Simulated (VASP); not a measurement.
# C in VASP: single point with PBE+D3(BJ)

Aim: the single point of C with PBE+D3(BJ).

Everything below comes from runs of VASP 6.6.1. Logs are shortened: lines on timing, memory, paths and dates and some standing lists are left out, and cuts for length are marked.

## 1. The cell of the first run

The cell holds a slab with vacuum, 18 atoms: a = 7.398 Å, b = 7.398 Å, c = 12.000 Å, α = 90.00°, β = 90.00°, γ = 120.00°.

## 2. Single point, PBE+D3(BJ)

The input, INCAR:

```
SYSTEM = C
ALGO = Normal ; EDIFF = 1E-7
ENCUT = 520 ; GGA = PE
ISIF = 2 ; ISMEAR = -1
IVDW = 12 ; LASPH = .TRUE.
LCHARG = .FALSE. ; LREAL = Auto
LWAVE = .FALSE. ; NBANDS = 51
NELM = 60 ; PREC = Accurate
SIGMA = 0.02
```

The input, KPOINTS:

```
k-points
0
G
  2 2 1
  0 0 0
```

The input, POSCAR:

```
C
1.0
    7.3980000000      0.0000000000      0.0000000000
   -3.6990000000      6.4068560000      0.0000000000
    0.0000000000      0.0000000000     12.0000000000
C
18
Direct
   -0.0080039536      0.0007804140      0.0549333333
    0.2064776993      0.1120362312      0.0729083333
   -0.0022928712      0.3368578910      0.0628083333
    0.2128152549      0.4565577875      0.0641000000
   -0.0085493741      0.6723578616      0.0677166667
    0.2091678547      0.7872191914      0.0847750000
    0.3218463046      0.0125490568      0.0799000000
    0.5437504932      0.1267548389      0.0717083333
    0.3151813831      0.3331743370      0.0544250000
    0.5375284668      0.4486443897      0.0565833333
    0.3223381831      0.6774149442      0.0787166667
    0.5375028872      0.7814129114      0.0667666667
    0.6561214965      0.0064306112      0.0657333333
    0.8697792803      0.1012509100      0.0598083333
    0.6630124141      0.3402448877      0.0632583333
    0.8897942786      0.4517972622      0.0683416667
    0.6523364679      0.6747459284      0.0521416667
    0.8794758617      0.7844721342      0.0474333333
```

Potentials or basis: VASP PAW PBE potentials, release 64 (C).

The run is started by

```bash
$ cat potpaw_PBE.64/C/POTCAR > POTCAR
$ mpirun -np 1 vasp_std > vasp.out
```

OUTCAR:

```text
SYSTEM = C
   EDIFF = 1E-7
   ENCUT = 520
   GGA = PE
   ISIF = 2
   ISMEAR = -1
   IVDW = 12
   LASPH = .TRUE.
   LREAL = Auto
   NELM = 60
   PREC = Accurate
 IVDW          = 12

 ion  position               nearest neighbor table
   1  0.992  0.001  0.055-  18 1.39   2 1.39  14 1.43
   2  0.206  0.112  0.073-   7 1.38   1 1.39   9 1.43
   3  0.998  0.337  0.063-   4 1.38  16 1.43  14 1.51
   4  0.213  0.457  0.064-   3 1.38  11 1.43   9 1.45
   5  0.991  0.672  0.068-   6 1.41  16 1.41  18 1.46
   6  0.209  0.787  0.085-   5 1.41  11 1.43   7 1.44
[... 10 lines left out ...]
  17  0.652  0.675  0.052-  12 1.43  10 1.45  18 1.46
  18  0.879  0.784  0.047-   1 1.39   5 1.46  17 1.46

  LATTYP: Found a hexagonal cell.
 ALAT       =     7.3980000000
 C/A-ratio  =     1.6220600162

  Lattice vectors:

 A1 = (   7.3980000000,   0.0000000000,   0.0000000000)
 A2 = (  -3.6990000000,   6.4068560000,   0.0000000000)
 A3 = (   0.0000000000,   0.0000000000,  12.0000000000)

Analysis of symmetry for initial positions (statically):
=====================================================================
 Subroutine PRICEL returns:
 Original cell was already a primitive cell.

 Routine SETGRP: Setting up the symmetry group for a
 hexagonal supercell.

 Subroutine GETGRP returns: Found  1 space group operations
 (whereof  1 operations were pure point group operations)
 out of a pool of 24 trial point group operations.

The static configuration has the point symmetry C_1 .

Analysis of symmetry for dynamics (positions and initial velocities):
=====================================================================
 Subroutine PRICEL returns:
 Original cell was already a primitive cell.

 Routine SETGRP: Setting up the symmetry group for a
 hexagonal supercell.

 Subroutine GETGRP returns: Found  1 space group operations
 (whereof  1 operations were pure point group operations)
 out of a pool of 24 trial point group operations.

The dynamic configuration has the point symmetry C_1 .

 Subroutine INISYM returns: Found  1 space group operations
 (whereof  1 operations are pure point group operations),
 and found     1 'primitive' translations

----------------------------------------------------------------------------------------

                                     Primitive cell

  volume of cell :     568.7750

  direct lattice vectors                    reciprocal lattice vectors
     7.398000000  0.000000000  0.000000000     0.135171668  0.078041398  0.000000000
    -3.699000000  6.406856000  0.000000000     0.000000000  0.156082796  0.000000000
     0.000000000  0.000000000 12.000000000     0.000000000  0.000000000  0.083333333

  length of vectors
     7.398000000  7.398000054 12.000000000     0.156082797  0.156082796  0.083333333

  position of ions in fractional coordinates (direct lattice)
     0.991996046  0.000780414  0.054933333
     0.206477699  0.112036231  0.072908333
     0.997707129  0.336857891  0.062808333
     0.212815255  0.456557788  0.064100000
     0.991450626  0.672357862  0.067716667
     0.209167855  0.787219191  0.084775000
[... 10 lines left out ...]
     0.652336468  0.674745928  0.052141667
     0.879475862  0.784472134  0.047433333

  ion indices of the primitive-cell ions
   primitive index   ion index
                 1           1
                 2           2
                 3           3
                 4           4
                 5           5
                 6           6
[... 10 lines left out ...]
                17          17
                18          18

----------------------------------------------------------------------------------------

 KPOINTS: k-points

Automatic generation of k-mesh.
 Grid dimensions read from file:
 generate k-points for:    2    2    1

 Generating k-lattice:

  Cartesian coordinates                     Fractional coordinates (reciprocal lattice)
     0.067585834  0.039020699  0.000000000     0.500000000  0.000000000  0.000000000
     0.000000000  0.078041398  0.000000000     0.000000000  0.500000000  0.000000000
     0.000000000  0.000000000  0.083333333     0.000000000  0.000000000  1.000000000

  Length of vectors
     0.078041399  0.078041398  0.083333333

  Shift w.r.t. Gamma in fractional coordinates (k-lattice)
     0.000000000  0.000000000  0.000000000

 Subroutine IBZKPT returns following result:
 ===========================================

 Found      4 irreducible k-points:

 Following reciprocal coordinates:
            Coordinates               Weight
  0.000000  0.000000  0.000000      1.000000
  0.500000  0.000000  0.000000      1.000000
  0.000000  0.500000  0.000000      1.000000
  0.500000  0.500000  0.000000      1.000000
   k-points           NKPTS =      4   k-points in BZ     NKDIM =      4   number of bands    NBANDS=     51
   number of dos      NEDOS =    301   number of ions     NIONS =     18
   total plane-waves  NPLWV = 282240
   dimension x,y,z NGX =    56 NGY =   56 NGZ =   90
   dimension x,y,z NGXF=   112 NGYF=  112 NGZF=  180
   ions per type =              18
   NGX,Y,Z   is equivalent  to a cutoff of  12.58, 12.58, 12.47 a.u.
   NGXF,Y,Z  is equivalent  to a cutoff of  25.17, 25.17, 24.94 a.u.
 SYSTEM =  C
   PREC   = accura    normal or accurate (medium, high low for compatibility)
   ISTART =      0    job   : 0-new  1-cont  2-samecut
   ICHARG =      2    charge: 1-file 2-atom 10-const
   ISPIN  =      1    spin polarized calculation?
   LNONCOLLINEAR =      F non collinear calculations
   LSORBIT =      F    spin-orbit coupling
   LASPH  =      T    aspherical Exc in radial PAW
   ENCUT  =  520.0 eV  38.22 Ry    6.18 a.u.  13.76 13.76 22.31*2*pi/ulx,y,z
   NELM   =     60;   NELMIN=  2; NELMDL= -5     # of ELM steps
   EDIFF  = 0.1E-06   stopping-criterion for ELM
   LREAL  =      T    real-space projection
   EDIFFG = 0.1E-05   stopping-criterion for IOM
   NSW    =      0    number of steps for IOM
   IBRION =     -1    ionic relax: 0-MD 1-quasi-New 2-CG
   NFREE  =      0    steps in history (QN), initial steepest desc. (CG)
   ISIF   =      2    stress and relaxation
   ISYM   =      2    0-nonsym 1-usesym 2-fastsym
   POTIM  = 0.5000    time-step for ionic-motion
   TEBEG  =    0.0;   TEEND  =   0.0 temperature during run
   PSTRESS=    0.0 pullay stress
   NELECT =      72.0000    total number of electrons
   NUPDOWN=      -1.0000    fix difference up-down
   EMIN   =  10.00;   EMAX   =-10.00  energy-range for DOS
   EFERMI =   0.00;   METHOD = LEGACY
   ISMEAR =    -1;   SIGMA  =   0.02  broadening in eV -4-tet -1-fermi 0-gaus
   EFERMI_NEDOS =   21; number of points for ismear=-14 and -15
   IALGO  =     38    algorithm
   IMIX   =      4    mixing-type and parameters
     AMIX     =   0.40;   BMIX     =  1.00
     AMIX_MAG =   1.60;   BMIX_MAG =  1.00
  volume/ion in A,a.u.               =      31.60       213.24
  Fermi-wavevector in a.u.,A,eV,Ry     =   0.822001  1.553356  9.193253  0.675685
  Thomas-Fermi vector in A             =   1.933259
   LORBIT       =      0    0 simple, 1 ext, 2 COOP (PROOUT), +10 PAW based schemes
   GGA     = PE    functional components
   LHFCALC =     F    Hartree Fock is set to
   AEXX    =    0.0000 exact exchange contribution
   IVDW    =    12    specifies the selected vdW correction
   LEPSILON=     F    determine dielectric tensor
   LRPA    =     F    only Hartree local field effects (RPA)
 non-spin polarized calculation
  energy-cutoff  :      520.00
  volume of cell :      568.78
 maximum number of plane-waves:     15363
 NGX is ok and might be reduce to    56

 number of electron      72.0000001 magnetization

 Free energy of the ion-electron system (eV)
  ---------------------------------------------------
  ext. energy  EPLUGINS =         0.00000000
  ---------------------------------------------------
  free energy    TOTEN  =      -164.28458128 eV

  energy without entropy =     -164.28101233  energy(sigma->0) =     -164.28279680

 E-fermi :  -1.7868     XC(G=0):  -3.5920

 val. band max:       -1.8486723208   @ k =   0.0000   0.0000   0.0000
 cond. band min:      -1.7249043264   @ k =   0.0000   0.0000   0.0000
 fundamental gap:      0.1237679944
 Fermi energy:        -1.7867880690

 k-point     1 :       0.0000    0.0000    0.0000
  band No.  band energies     occupation
      1     -21.2517      2.00000
      2     -18.9678      2.00000
      3     -18.7665      2.00000
      4     -18.6880      2.00000
      5     -18.6186      2.00000
      6     -18.5673      2.00000
[... 40 lines left out ...]
     47       3.5018      0.00000
     48       4.9896      0.00000

 k-point     2 :       0.5000    0.0000    0.0000
  band No.  band energies     occupation
      1     -20.7245      2.00000
      2     -20.4620      2.00000
      3     -19.4454      2.00000
      4     -19.1348      2.00000
      5     -17.0490      2.00000
      6     -16.9247      2.00000
[... 40 lines left out ...]
     47       4.1577      0.00000
     48       4.3050      0.00000

 k-point     3 :       0.0000    0.5000    0.0000
  band No.  band energies     occupation
      1     -20.6887      2.00000
      2     -20.5127      2.00000
      3     -19.3310      2.00000
      4     -19.2485      2.00000
      5     -16.9641      2.00000
      6     -16.8905      2.00000
[... 40 lines left out ...]
     47       4.1253      0.00000
     48       4.3083      0.00000

 k-point     4 :       0.5000    0.5000    0.0000
  band No.  band energies     occupation
      1     -20.6276      2.00000
      2     -20.5857      2.00000
      3     -19.3402      2.00000
      4     -19.2163      2.00000
      5     -16.9563      2.00000
      6     -16.8665      2.00000
[... 40 lines left out ...]
     47       4.1560      0.00000
     48       4.2461      0.00000
 [bands above 48 left out]

------------------------ aborting loop because EDIFF is reached ----------------------------------------

 Edisp (eV)   -1.59856

 E8    (eV) :    -0.4981

  FORCE on cell =-STRESS in cart. coord.  units (eV):
  Direction    XX          YY          ZZ          XY          YZ          ZX
  --------------------------------------------------------------------------------------
  -------------------------------------------------------------------------------------
  Total      -0.13558     0.19073    -1.15036     2.24316    -0.33989     0.32226
  in kB      -0.38193     0.53727    -3.24045     6.31874    -0.95744     0.90778
  external pressure =       -1.03 kB  Pullay stress =        0.00 kB

 VOLUME and BASIS-vectors are now :
 -----------------------------------------------------------------------------
  energy-cutoff  :      520.00
  volume of cell :      568.78
      direct lattice vectors                 reciprocal lattice vectors
     7.398000000  0.000000000  0.000000000     0.135171668  0.078041398  0.000000000
    -3.699000000  6.406856000  0.000000000     0.000000000  0.156082796  0.000000000
     0.000000000  0.000000000 12.000000000     0.000000000  0.000000000  0.083333333

 POSITION                                       TOTAL-FORCE (eV/Angst)
 -----------------------------------------------------------------------------------
      7.33590      0.00500      0.65920        -2.438985     -1.092258      0.535836
      1.11310      0.71780      0.87490         0.497351      1.804697     -1.513553
      6.13500      2.15820      0.75370        -3.253674     -0.758156      0.583476
     -0.11440      2.92510      0.76920         1.481064     -0.969518     -0.124473
      4.84770      4.30770      0.81260        -0.085310      0.577277     -0.155065
     -1.36450      5.04360      1.01730         0.502839      0.079730     -0.853187
[... 10 lines left out ...]
      2.33010      4.32300      0.62570        -0.237760     -0.625226      0.175621
      3.60460      5.02600      0.56920        -0.095330     -1.425410      1.380863
 -----------------------------------------------------------------------------------
    total drift:                               -0.003477      0.001846     -0.000155

  FREE ENERGIE OF THE ION-ELECTRON SYSTEM (eV)
  ---------------------------------------------------
  free  energy   TOTEN  =      -165.8831412628 eV

  energy  without entropy=     -165.8795723137  energy(sigma->0) =     -165.88135679
```

It took 3.9 min on 1 thread of Intel Xeon 8481C, shared host; peak memory 0.56 GiB.

Results:

```
Free energy                : -165.8831 eV
Largest force              : 4.078 eV/Å
Dispersion energy per atom : -0.089 eV
```

Forces in eV/Å, atoms in the order of the input:
```
C   -2.439 -1.092  0.536
C    0.497  1.805 -1.514
C   -3.254 -0.758  0.583
C    1.481 -0.970 -0.124
C   -0.085  0.577 -0.155
C    0.503  0.080 -0.853
C    0.541 -0.896  0.008
C    2.350 -1.838 -0.008
C    1.245  2.068  1.517
C    1.824 -0.155 -0.147
C   -1.048 -1.587 -0.475
C    2.306  1.474 -0.327
C   -1.635 -0.598  0.304
C    1.315  3.850 -0.279
C   -2.237  1.406  0.074
C   -1.032 -1.315 -0.696
C   -0.238 -0.625  0.176
C   -0.095 -1.425  1.381
```

Caveat: the k points lie up to 0.49 Å⁻¹ apart; the atoms stand as in a frame of molecular dynamics; there is no dipole correction, which matters where the two faces differ.
